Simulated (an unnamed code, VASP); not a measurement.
**MnV: VASP beside the unnamed code**

The input INCAR:

```
SYSTEM = MnV
PREC     = Accurate       ! precision mode
ENCUT    = 520            ! plane-wave cutoff, eV
EDIFF    = 1E-6           ! SCF threshold, eV
ISMEAR   = -1             ! smearing method
SIGMA    = 0.05           ! smearing width, eV
LREAL    = .FALSE.        ! projectors in reciprocal space
LASPH    = .TRUE.         ! aspherical terms in the spheres
NELM     = 150            ! most SCF steps
ALGO     = Normal         ! electronic algorithm
ISIF     = 2              ! what is computed and relaxed
LWAVE    = .FALSE.        ! write WAVECAR
LCHARG   = .FALSE.        ! write CHGCAR
ISPIN    = 2              ! spin polarisation
MAGMOM   = 4 2            ! initial moments
LORBIT   = 11             ! projections on sites
LMAXMIX  = 4              ! l up to which the mixer works
LDAU     = .TRUE.         ! DFT+U
LDAUTYPE = 2            
LDAUL    = 2 2            ! shell
LDAUU    = 3 3            ! U, eV
LDAUJ    = 0 0          
LDAUPRINT= 1            
NBANDS   = 24             ! bands
```

The input KPOINTS:

```
regular mesh
0
G
  11 11 11
  0 0 0
```

Contents of POSCAR:

```
MnV
1.0
    2.9000000000      0.0000000000      0.0000000000
    0.0000000000      2.9000000000      0.0000000000
    0.0000000000      0.0000000000      2.9000000000
Mn V
1 1
Direct
    0.0000000000      0.0000000000      0.0000000000
    0.5000000000      0.5000000000      0.5000000000
```

Input for the unnamed code:

```yaml
crystal:
  lattice:
    - [2.9, 0.0, 0.0]
    - [0.0, 2.9, 0.0]
    - [0.0, 0.0, 2.9]
  atoms:
    - { symbol: Mn, position: [0.0, 0.0, 0.0], spin: 4.0 }
    - { symbol: V, position: [0.5, 0.5, 0.5], spin: 2.0 }
magnetization:
  spin_polarized: true
kpoints:
  mp_grid: { grid: [11, 11, 11] }
scf:
  occupations: { method: fermi_dirac, width: 0.05 }
hamiltonian:
  xc: lda
  pseudopotentials: { kind: paw }
  hubbard:
    sites: [{ species: Mn, l: d, u_eff: 3 }, { species: V, l: d, u_eff: 3 }]
output:
  forces: true
  stress: true
  eigenvalues: true
  hubbard: { sites: [{ species: Mn, l: d }, { species: V, l: d }] }
  populations: true
  dos: { projected: true, de: 0.1, e_range: [-10, 8] }
```

Alike in both runs: task single point; functional LDA; k mesh 11 × 11 × 11; occupations fermi-dirac, width 0.05 eV; collinear spin; Hubbard terms Mn d U = 3.0 eV, V d U = 3.0 eV.

|  | VASP | unnamed code |
| --- | --- | --- |
| version | VASP 6.6.1 | unnamed code |
| potentials or method | VASP PAW LDA potentials, release 64 (Mn_pv, V_sv) | PAW with the unnamed code's default frozen-core files, scalar-relativistic |
| plane-wave cutoff (eV) | 520 | 420 |
| valence electrons in the cell | 26 | 28 |

```tsv
	VASP	unnamed code	unnamed code less VASP
pressure (GPa)	11.9	21.2	+9.32
net moment per atom (μB)	0.06	0.05	-0.016
size of the moment on the site where the two differ most (μB)	2.61	2.91	+0.300
```

LDA's correlation is that of Perdew and Zunger in VASP and of Perdew and Wang (1992) in the unnamed code. Site moments also hang on the region over which each program counts them. The programs project onto different local orbitals, so the same U acts differently, and such runs can settle in different states. VASP's potentials hold 26 valence electrons a cell and the unnamed code's 28, so a difference there can come from the potentials and not from the codes. The unnamed code's warnings: filled band counts differ across k points, seeded moment not kept.

Time and hardware:

|  | VASP | unnamed code |
| --- | --- | --- |
| wall time | not given | 66 s |
| run on | 1 core | 1 thread |
| processor | Intel Xeon Platinum 8375C (Ice Lake) | Arm Neoverse V1 |
| launch command | `mpirun -np 1 vasp_std > vasp.out` | `dft run input.yaml --threads 1 --pin off --max-ram 3072MiB --backend cpu --events-out ev --progress --plain --runs-dir out` |

Each time is that of a single run on a host shared with other jobs, which can slow it. A time includes anything else that the run computed. The unnamed code was a development build.
